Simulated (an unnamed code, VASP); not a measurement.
**Two plane-wave programs on Zr4Si3**

```
Zr Si
1.0
    -3.22955    3.22955    3.22955
     3.22955   -3.22955    3.22955
     3.22955    3.22955   -3.22955
Zr Si
4 3
Direct
  0.60360 0.60360 0.60360
  0.00000 0.00000 0.39640
  0.00000 0.39640 0.00000
  0.39640 0.00000 0.00000
  0.00000 0.50000 0.50000
  0.50000 0.00000 0.50000
  0.50000 0.50000 0.00000
```

Alike in both runs: functional PBE; k mesh 8 × 8 × 8; occupations gaussian, width 0.1 eV; no spin polarisation.

The unnamed code relaxed the structure, and its values are those at the end. VASP's run is a single point on that final structure, the one shown.

|  | VASP | unnamed code |
| --- | --- | --- |
| version | VASP 6.6.1 | unnamed code |
| potentials or method | VASP PAW PBE potentials, release 64 (Zr_sv, Si) | scalar-relativistic, plane waves, PAW |
| plane-wave cutoff (eV) | 520 | 420 |
| valence electrons in the cell | 60 | 60 |

```tsv
	VASP	unnamed code	unnamed code less VASP
gap on the k mesh at the Fermi level (eV)	none	none	-
pressure (GPa)	0.0	0.0	-0.04
```

A gap of «none» marks a metal or a gap that the smearing closes.

Cost of the runs:

|  | unnamed code | VASP |
| --- | --- | --- |
| wall time | 38 s | not given |
| run on | 1 thread | 1 core |
| processor | Intel Xeon Platinum 8488C (Sapphire Rapids) | Intel Xeon 6975P-C (Granite Rapids) |
| launch command | `dft run input.yaml --threads 1 --pin off --max-ram 2560MiB --backend cpu --events-out ev --progress --plain --runs-dir out` | `mpirun -np 1 vasp_std > vasp.out` |

Each run was timed once on a shared host, so it is rough. The unnamed code's time covers its whole relaxation, of 4 steps. The unnamed code was a development build. These times show the scale of the cost.
